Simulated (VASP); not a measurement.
# RaSbPt (P-6m2) in VASP: notebook

Runs on RaSbPt. Level: PBE. Tasks: single point, relaxation of shape and atoms at fixed volume.

Everything below comes from runs of VASP 6.6.1. Logs are shortened: lines on timing, memory, paths and dates and some standing lists are left out, and cuts for length are marked.

### Step 1. The cell of the first run

Symmetry: P-6m2, No. 187, hexagonal system. Conventional cell: a = 4.659 Å, b = 4.659 Å, c = 5.333 Å, α = 90.00°, β = 90.00°, γ = 120.00°. Within 5.0 Å of Ra (site symmetry -6m2) lie 6 Pt at 3.79 Å and 6 Sb at 3.79 Å and 6 Ra at 4.66 Å. Pt (site symmetry -6m2) has 3 Sb at 2.69 Å within 3.5 Å. Within 3.5 Å of Sb (site symmetry -6m2) lie 3 Pt at 2.69 Å.

### Step 2. Single point, PBE (33.42 Å³/atom)

Input file INCAR:

```
PREC     = Accurate       # precision mode
ENCUT    = 520            # plane-wave cutoff, eV
EDIFF    = 1E-6           # SCF threshold, eV
ISMEAR   = 0              # smearing method
SIGMA    = 0.05           # smearing width, eV
LREAL    = F              # projectors in reciprocal space
LASPH    = T              # aspherical terms in the spheres
NELM     = 100            # most SCF steps
ALGO     = Normal         # electronic algorithm
ISIF     = 2              # what is computed and relaxed
LWAVE    = F              # write WAVECAR
LCHARG   = F              # write CHGCAR
GGA      = PE             # functional
NBANDS   = 20             # bands
```

Input file KPOINTS:

```
Automatic mesh
0
Gamma
  4 4 4
```

Input file POSCAR:

```
RaSbPt
1.0
    4.6593031295      0.0000000000      0.0000000000
   -2.3296515648      4.0350748741      0.0000000000
    0.0000000000      0.0000000000      5.3333997390
Ra Pt Sb
1 1 1
Direct
    0.0000000000      0.0000000000      0.0000000000
    0.3333333333      0.6666666667      0.5000000000
    0.6666666667      0.3333333333      0.5000000000
```

Potentials or basis: VASP PAW PBE potentials, release 64 (Ra_sv, Pt, Sb).

The run is started by

```bash
cat potpaw_PBE.64/Ra_sv/POTCAR potpaw_PBE.64/Pt/POTCAR potpaw_PBE.64/Sb/POTCAR > POTCAR
mpirun -np 1 vasp_std > vasp.out
```

OUTCAR:

```text
PREC = Accurate
   ENCUT = 520
   EDIFF = 1E-6
   ISMEAR = 0
   LREAL = F
   LASPH = T
   NELM = 100
   ISIF = 2
   GGA = PE

 ion  position               nearest neighbor table
   1  0.000  0.000  0.000-
   2  0.333  0.667  0.500-   3 2.69   3 2.69   3 2.69
   3  0.667  0.333  0.500-   2 2.69   2 2.69   2 2.69

  LATTYP: Found a hexagonal cell.
 ALAT       =     4.6593031295
 C/A-ratio  =     1.1446775603

  Lattice vectors:

 A1 = (   4.6593031295,   0.0000000000,   0.0000000000)
 A2 = (  -2.3296515648,   4.0350748741,   0.0000000000)
 A3 = (   0.0000000000,   0.0000000000,   5.3333997390)

Analysis of symmetry for initial positions (statically):
=====================================================================
 Subroutine PRICEL returns:
 Original cell was already a primitive cell.

 Routine SETGRP: Setting up the symmetry group for a
 hexagonal supercell.

 Subroutine GETGRP returns: Found 12 space group operations
 (whereof 12 operations were pure point group operations)
 out of a pool of 24 trial point group operations.

The static configuration has the point symmetry D_3h.

Analysis of symmetry for dynamics (positions and initial velocities):
=====================================================================
 Subroutine PRICEL returns:
 Original cell was already a primitive cell.

 Routine SETGRP: Setting up the symmetry group for a
 hexagonal supercell.

 Subroutine GETGRP returns: Found 12 space group operations
 (whereof 12 operations were pure point group operations)
 out of a pool of 24 trial point group operations.

The dynamic configuration has the point symmetry D_3h.

 Subroutine INISYM returns: Found 12 space group operations
 (whereof 12 operations are pure point group operations),
 and found     1 'primitive' translations

----------------------------------------------------------------------------------------

                                     Primitive cell

  volume of cell :     100.2713

  direct lattice vectors                    reciprocal lattice vectors
     4.659303129  0.000000000  0.000000000     0.214624370  0.123913438  0.000000000
[... 63 lines left out ...]
   NGX,Y,Z   is equivalent  to a cutoff of  12.84, 12.84, 12.47 a.u.
   NGXF,Y,Z  is equivalent  to a cutoff of  25.69, 25.69, 24.94 a.u.
 SYSTEM =  unknown system
   PREC   = accura    normal or accurate (medium, high low for compatibility)
   ISTART =      0    job   : 0-new  1-cont  2-samecut
   ICHARG =      2    charge: 1-file 2-atom 10-const
   ISPIN  =      1    spin polarized calculation?
   LNONCOLLINEAR =      F non collinear calculations
   LSORBIT =      F    spin-orbit coupling
   LASPH  =      T    aspherical Exc in radial PAW
   ENCUT  =  520.0 eV  38.22 Ry    6.18 a.u.   8.66  8.66  9.92*2*pi/ulx,y,z
   NELM   =    100;   NELMIN=  2; NELMDL= -5     # of ELM steps
   EDIFF  = 0.1E-05   stopping-criterion for ELM
   LREAL  =      F    real-space projection
   EDIFFG = 0.1E-04   stopping-criterion for IOM
   NSW    =      0    number of steps for IOM
   IBRION =     -1    ionic relax: 0-MD 1-quasi-New 2-CG
   NFREE  =      0    steps in history (QN), initial steepest desc. (CG)
   ISIF   =      2    stress and relaxation
   ISYM   =      2    0-nonsym 1-usesym 2-fastsym
   POTIM  = 0.5000    time-step for ionic-motion
   TEBEG  =    0.0;   TEEND  =   0.0 temperature during run
   PSTRESS=    0.0 pullay stress
   NELECT =      25.0000    total number of electrons
   NUPDOWN=      -1.0000    fix difference up-down
   EMIN   =  10.00;   EMAX   =-10.00  energy-range for DOS
[... 5 lines left out ...]
     AMIX     =   0.40;   BMIX     =  1.00
     AMIX_MAG =   1.60;   BMIX_MAG =  1.00
  volume/ion in A,a.u.               =      33.42       225.55
  Fermi-wavevector in a.u.,A,eV,Ry     =   1.030376  1.947129 14.444975  1.061676
  Thomas-Fermi vector in A             =   2.164471
   LORBIT       =      0    0 simple, 1 ext, 2 COOP (PROOUT), +10 PAW based schemes
   GGA     = PE    functional components
   LHFCALC =     F    Hartree Fock is set to
   AEXX    =    0.0000 exact exchange contribution
   IVDW    =     0    specifies the selected vdW correction
   LEPSILON=     F    determine dielectric tensor
   LRPA    =     F    only Hartree local field effects (RPA)
 non-spin polarized calculation
 Gauss-broadening in eV      SIGMA  =   0.05
  energy-cutoff  :      520.00
  volume of cell :      100.27
 maximum number of plane-waves:      2732
 NGX is ok and might be reduce to    36
   NGX = 17   NGY = 17   NGZ = 19

 number of electron      25.0000002 magnetization

 Free energy of the ion-electron system (eV)
  ---------------------------------------------------
  ext. energy  EPLUGINS =         0.00000000
  ---------------------------------------------------
  free energy    TOTEN  =       -14.13886829 eV

  energy without entropy =      -14.13886798  energy(sigma->0) =      -14.13886814

 E-fermi :   5.3550     XC(G=0):  -9.4485

 val. band max:        5.1988005017   @ k =   0.2500   0.2500   0.0000
 cond. band min:       5.5111526841   @ k =   0.2500   0.0000   0.5000
 fundamental gap:      0.3123521824
 Fermi energy:         5.3549768853

 k-point     1 :       0.0000    0.0000    0.0000
  band No.  band energies     occupation
      1     -24.5094      2.00000
      2      -6.2860      2.00000
      3      -6.1384      2.00000
      4      -6.1384      2.00000
      5      -4.5816      2.00000
      6       1.3743      2.00000
[... 265 lines left out ...]
     19      11.4053      0.00000
     20      11.4074      0.00000

------------------------ aborting loop because EDIFF is reached ----------------------------------------

  FORCE on cell =-STRESS in cart. coord.  units (eV):
  Direction    XX          YY          ZZ          XY          YZ          ZX
  --------------------------------------------------------------------------------------
  -------------------------------------------------------------------------------------
  Total       -1.4363820     -1.4363820     -1.1902328      0.0000000      0.0000000      0.0000000
  in kB      -22.9511180    -22.9511180    -19.0180412      0.0000000      0.0000000      0.0000000
  external PRESSURE =     -21.6400924 kB  Pullay stress =       0.0000000 kB

 VOLUME and BASIS-vectors are now :
 -----------------------------------------------------------------------------
  energy-cutoff  :      520.00
  volume of cell :      100.27
      direct lattice vectors                 reciprocal lattice vectors
     4.659303129  0.000000000  0.000000000     0.214624370  0.123913438  0.000000000
    -2.329651565  4.035074874  0.000000000     0.000000000  0.247826876  0.000000000
     0.000000000  0.000000000  5.333399739     0.000000000  0.000000000  0.187497665

 POSITION                                       TOTAL-FORCE (eV/Angst)
 -----------------------------------------------------------------------------------
      0.00000      0.00000      0.00000        -0.000000      0.000000      0.000000
     -0.00000      2.69005      2.66670        -0.000000      0.000000      0.000000
      2.32965      1.34502      2.66670         0.000000     -0.000000      0.000000
 -----------------------------------------------------------------------------------
    total drift:                               -0.000000      0.000000     -0.000000

  FREE ENERGIE OF THE ION-ELECTRON SYSTEM (eV)
  ---------------------------------------------------
  free  energy   TOTEN  =       -14.1388682888 eV

  energy  without entropy=      -14.1388679824  energy(sigma->0) =      -14.13886814
```

OSZICAR:

```text
N       E                     dE             d eps       ncg     rms          rms(c)
DAV:   1     0.155695445951E+03    0.15570E+03   -0.96199E+03   480   0.105E+03
DAV:   2    -0.189926815294E+01   -0.15759E+03   -0.15262E+03   632   0.213E+02
DAV:   3    -0.140609969394E+02   -0.12162E+02   -0.12039E+02   656   0.645E+01
DAV:   4    -0.143447883418E+02   -0.28379E+00   -0.28344E+00   672   0.105E+01
DAV:   5    -0.143571621605E+02   -0.12374E-01   -0.12372E-01   752   0.179E+00    0.120E+01
DAV:   6    -0.141938286621E+02    0.16333E+00   -0.75170E-01   552   0.552E+00    0.712E+00
DAV:   7    -0.141535838287E+02    0.40245E-01   -0.31673E-01   608   0.330E+00    0.262E+00
DAV:   8    -0.141377557087E+02    0.15828E-01   -0.79122E-02   564   0.191E+00    0.119E+00
DAV:   9    -0.141386171366E+02   -0.86143E-03   -0.44844E-03   600   0.364E-01    0.703E-01
DAV:  10    -0.141390382362E+02   -0.42110E-03   -0.20366E-03   540   0.247E-01    0.300E-01
DAV:  11    -0.141388553267E+02    0.18291E-03   -0.31493E-04   576   0.106E-01    0.574E-02
DAV:  12    -0.141388675832E+02   -0.12257E-04   -0.65037E-05   568   0.396E-02    0.666E-02
DAV:  13    -0.141388686478E+02   -0.10646E-05   -0.12537E-05   568   0.210E-02    0.336E-02
DAV:  14    -0.141388682888E+02    0.35905E-06   -0.10703E-06   492   0.627E-03
   1 F= -.14138868E+02 E0= -.14138868E+02  d E =-.306378E-06
```

stdout:

```text
POSCAR found type information on POSCAR RaPtSb
 POSCAR found :  3 types and       3 ions
 scaLAPACK will be used
 LDA part: xc-table for (Slater+PW92), standard interpolation
 POSCAR, INCAR and KPOINTS ok, starting setup
 FFT: planning ... GRIDC
 FFT: planning ... GRID_SOFT
 FFT: planning ... GRID
 WAVECAR not read
 entering main loop
```

It took 20 s on 1 thread of AMD EPYC 9R45 (Zen 5), shared host; peak memory 0.21 GiB.

Results:

- Free energy: -14.1389 eV
- Pressure: -2.2 GPa
- Band gap on the k mesh: zero (an odd number of electrons rules out a gap without spin polarisation)

Stress tensor (GPa, compression positive):
```
-2.30  0.00  0.00
 0.00 -2.30  0.00
 0.00  0.00 -1.90
```

Caveat: the k points lie up to 0.39 Å⁻¹ apart, too coarse for converged energies and pressures of a metal; spin-orbit coupling is left out, which moves the levels of the heavy elements.

### Step 3. Relaxation of shape and atoms at fixed volume, PBE (33.42 Å³/atom)

Input file INCAR:

```
SYSTEM = RaSbPt
PREC = Accurate
ENCUT = 600
EDIFF = 1E-6
ISMEAR = 0
SIGMA = 0.05
LREAL = .FALSE.
LASPH = .TRUE.
NELM = 100
ALGO = Normal
ISIF = 4
LWAVE = .FALSE.
LCHARG = .FALSE.
GGA = PE
IBRION = 2
NSW = 60
EDIFFG = -0.04
```

Input file KPOINTS:

```
regular mesh
0
G
  4 4 4
  0 0 0
```

Input file POSCAR:

```
RaSbPt
1.0
    4.6202727665      0.0000000000      0.0000000000
   -2.3101363833      4.0012735882      0.0000000000
    0.0000000000      0.0000000000      5.4238895379
Ra Pt Sb
1 1 1
Direct
    0.0000000000      0.0000000000      0.0000000000
    0.3333333333      0.6666666667      0.5000000000
    0.6666666667      0.3333333333      0.5000000000
```

Potentials or basis: VASP PAW PBE potentials, release 64 (Ra_sv, Pt, Sb).

The run is started by

```bash
cat potpaw_PBE.64/Ra_sv/POTCAR potpaw_PBE.64/Pt/POTCAR potpaw_PBE.64/Sb/POTCAR > POTCAR
mpirun -np 1 vasp_std > vasp.out
```

It took 65 s on 1 thread of AMD EPYC 9R45 (Zen 5), shared host; peak memory 0.27 GiB.

Results (log left out):

```yaml
Free_energy: -14.1388 eV
Energy_gained_by_relaxing: 2.1 meV/atom
Ionic_steps: 5
Pressure_after_relaxing: -2.0 GPa
Band_gap_on_the_k_mesh: zero (an odd number of electrons rules out a gap without spin polarisation)
```

The path:
| step | energy change (eV) | largest force (eV/Å) | pressure (GPa) | volume (Å³) |
| --- | --- | --- | --- | --- |
| 1 | 0.0000 | 0.0000 | -1.70 | 100.27 |
| 2 | -0.0054 | 0.0000 | -1.98 | 100.27 |
| 3 | -0.0061 | 0.0000 | -1.95 | 100.27 |
| 4 | -0.0059 | 0.0000 | -2.15 | 100.27 |
| 5 | -0.0062 | 0.0000 | -2.02 | 100.27 |

Final structure:
```
CELL_PARAMETERS angstrom
4.65242 0.00000 0.00000
-2.32621 4.02911 0.00000
0.00000 0.00000 5.34920
ATOMIC_POSITIONS crystal
Ra 0.00000 0.00000 0.00000
Pt 0.33333 0.66667 0.50000
Sb 0.66667 0.33333 0.50000
```

Levels at points of the mesh, in eV from the Fermi level:
```
           k point  band 10  band 11  band 12  band 13  band 14  band 15
(0.00, 0.00, 0.00)    -2.26    -1.07     0.78     1.18     1.18     1.19
(0.50, 0.00, 0.00)    -2.37    -2.25    -0.49    -0.30     1.35     2.79
(0.00, 0.00, 0.50)    -2.29    -1.96     1.59     1.83     1.83     2.47
(0.50, 0.00, 0.50)    -2.21    -2.05    -1.04    -0.35     0.74     3.29
```

Caveat: the k points lie up to 0.39 Å⁻¹ apart in the final cell, too coarse for converged energies and pressures of a metal; spin-orbit coupling is left out, which moves the levels of the heavy elements.

The gap in the log of VASP goes by the Fermi energy; the results here count the filled bands.